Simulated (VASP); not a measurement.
FrCl, 2 atoms in the cell. The structure is cubic, space group Fm-3m (No. 225). The conventional cell has a = 7.546 Å, b = 7.546 Å, c = 7.546 Å, α = 90.00°, β = 90.00°, γ = 90.00°. Fr (site symmetry m-3m) has 6 Cl at 3.77 Å within 5.0 Å. Cl (site symmetry m-3m) has 6 Fr at 3.77 Å within 5.0 Å. 

| Quantity | Value |
| --- | --- |
| Program | VASP 6.6.1 |
| Task | single point |
| Functional | PBE |
| Potentials or basis | VASP PAW PBE potentials, release 64 (Fr_sv, Cl) |
| Cutoff | 520 eV |
| k mesh | 8 × 8 × 8 |
| Occupations | gaussian, width 0.05 eV |
| Spin | no spin polarisation |
| Dipole correction | no |
| Further INCAR settings | ALGO = Normal; EDIFF = 1e-06; NBANDS = 15 |

Potentials or basis: VASP PAW PBE potentials, release 64 (Fr_sv, Cl).

The run is started by

```bash
$ cat potpaw_PBE.64/Fr_sv/POTCAR potpaw_PBE.64/Cl/POTCAR > POTCAR
$ mpirun -np 1 vasp_std > vasp.out
```

Hardware: 1 thread of Intel(R) Xeon(R) 6975P-C (Granite Rapids), on a shared host.

Task: Estimate the wall time of this run.

Result: It took 23 s on 1 thread of Intel(R) Xeon(R) 6975P-C (Granite Rapids), with other jobs on the host, peak memory 0.27 GiB. Counts: scf iterations 13, k points 29.
